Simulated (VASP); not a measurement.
Set up this calculation in VASP 6.6.1, as the native input.

```
Task                   : single point
Functional             : PBE
Potentials or basis    : VASP PAW PBE potentials, release 64 (Al, H)
Cutoff                 : 520 eV
k mesh                 : 2 × 2 × 2
Occupations            : gaussian, width 0.05 eV
Spin                   : no spin polarisation
Dipole correction      : no
Further INCAR settings : LREAL = Auto; ALGO = Normal; EDIFF = 1e-07; NBANDS = 70
```

The structure of Al32H (a cell with a defect) lies in POSCAR:

```
Al32H
1.0
    8.1000000000      0.0000000000      0.0000000000
    0.0000000000      8.1000000000      0.0000000000
    0.0000000000      0.0000000000      8.1000000000
Al H
32 1
Direct
    0.5028123457      0.0025404938      0.0000623457
    0.7474340741      0.2471519753      0.0000643210
    0.7509577778     -0.0009934568      0.2492355556
    0.0006417284     -0.0019711111     -0.0005412346
    0.2495104938      0.2513507407     -0.0005102469
    0.4986225926      0.5004706173     -0.0004969136
    0.7519548148      0.7493256790     -0.0005545679
    0.2500860494      0.0025471605      0.2527169136
    0.4993437037      0.2506183951      0.2492001235
    0.7474267901      0.4999039506      0.2527218519
    0.4993662963     -0.0010049383      0.5008239506
    0.7509723457      0.2505987654      0.5008270370
    0.7473883951      0.0025904938      0.7499802469
   -0.0089851852      0.4903604938      0.0094165432
    0.2595696296      0.7589319753      0.0094119753
    0.0000639506      0.2471419753      0.2527251852
    0.2495740741      0.5004203704      0.2485509877
    0.5028223457      0.7499122222      0.2527208642
    0.0000361728      0.0025840741      0.4973066667
    0.2501154321      0.2471020988      0.4972965432
    0.5028670370      0.4998766667      0.4972959259
    0.7473946914      0.7499419753      0.4973066667
    0.2495451852     -0.0018464198      0.7505217284
    0.5028774074      0.2470911111      0.7499804938
    0.7517953086      0.5004448148      0.7505171605
    0.0007244444      0.7492559259      0.2481951852
    0.0006213580      0.5004948148      0.5017374074
    0.2494819753      0.7493412346      0.5017728395
    0.0007056790      0.2515523457      0.7506509877
    0.2597185185      0.4902151852      0.7407404938
    0.4983864198      0.7492703704      0.7506554321
   -0.0092091358      0.7591590123      0.7406530864
    0.1253198765      0.6246069136      0.8750562963
```

The input as run:

INCAR

```
PREC = Accurate ; ENCUT = 520
EDIFF = 1E-7 ; ISMEAR = 0
SIGMA = 0.05 ; LREAL = Auto
LASPH = T ; NELM = 60
ALGO = Normal ; ISIF = 2
LWAVE = F ; LCHARG = F
GGA = PE ; NBANDS = 70
```

KPOINTS

```
Automatic mesh
0
Gamma
  2 2 2
```

Potentials or basis: VASP PAW PBE potentials, release 64 (Al, H).

Command:

```sh
$ cat potpaw_PBE.64/Al/POTCAR potpaw_PBE.64/H/POTCAR > POTCAR
$ mpirun -np 1 vasp_std > vasp.out
```

Results of the run:

```yaml
Pressure: 0.9 GPa
Largest_force: 0.022 eV/Å
Band_gap_on_the_k_mesh: zero (an odd number of electrons rules out a gap without spin polarisation)
```

Caveat: the k points lie up to 0.39 Å⁻¹ apart, too coarse for converged energies and pressures of a metal.

Run time: 4.4 min on 1 thread of AMD EPYC 9R45 (Zen 5) (shared host), peak memory 0.53 GiB.
